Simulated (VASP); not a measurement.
Wanted: the native input for a VASP 6.6.1 run.

```
Task                   : single point
Functional             : PBE
Dispersion             : D3(BJ)
Potentials or basis    : VASP PAW PBE potentials, release 64 (Se, Pt)
Cutoff                 : 400 eV
k mesh                 : 9 × 9 × 1
Occupations            : gaussian, width 0.05 eV
Spin                   : no spin polarisation
Dipole correction      : yes
Further INCAR settings : ALGO = Normal; EDIFF = 1e-06; NBANDS = 31; NELMDL = -8
```

The structure of PtSe2 lies in POSCAR:

```
PtSe2
1.0
    3.7070357926      0.0000000000      0.0000000000
   -1.8535178963      3.2103871691      0.0000000000
    0.0000000000      0.0000000000     22.7981614598
Se Pt
4 2
Direct
    0.6666666667      0.3333333333      0.1973843377
    0.3333333333      0.6666666667      0.3135814589
    1.0000000000      0.0000000000      0.4894728353
    0.6666666667      0.3333333333      0.6056699565
    0.0000000000      0.0000000000      0.2554828983
    0.3333333333     -0.3333333333      0.5475713959
```

This cell differs from its parent crystal: layers slid over each other.

These files were run (other wordings do the same):

INCAR

```
SYSTEM = PtSe2
PREC = Accurate ; ENCUT = 400
EDIFF = 1E-6 ; ISMEAR = 0
SIGMA = 0.05 ; LREAL = .FALSE.
LASPH = .TRUE. ; NELM = 120
ALGO = Normal ; ISIF = 2
LWAVE = .FALSE. ; LCHARG = .TRUE.
LDIPOL = .TRUE. ; IDIPOL = 3
DIPOL = 0.5 0.5 0.402 ; GGA = PE
IVDW = 12 ; LELF = .TRUE.
LVHAR = .TRUE. ; LVACPOTAV = .TRUE.
NBANDS = 31 ; GGA_COMPAT = .FALSE.
NELMDL = -8
```

KPOINTS

```
Automatic mesh
0
G
  9 9 1
  0 0 0
```

Potentials or basis: VASP PAW PBE potentials, release 64 (Se, Pt).

Run with:

```sh
$ cat potpaw_PBE.64/Se/POTCAR potpaw_PBE.64/Pt/POTCAR > POTCAR
$ mpirun -np 1 vasp_std > vasp.out
```

Results of the run:

```
Largest force              : 0.083 eV/Å
Band gap on the k mesh     : 1.21 eV (least direct gap 1.36 eV)
Dispersion energy per atom : -0.331 eV
```

Caveat: the cell differs from its parent crystal (layers slid over each other); spin-orbit coupling is left out, which moves the levels of the heavy elements.

Wall time 88 s on 1 thread of Intel(R) Xeon(R) Processor (Emerald Rapids), on a shared host, peak memory 0.3 GiB.
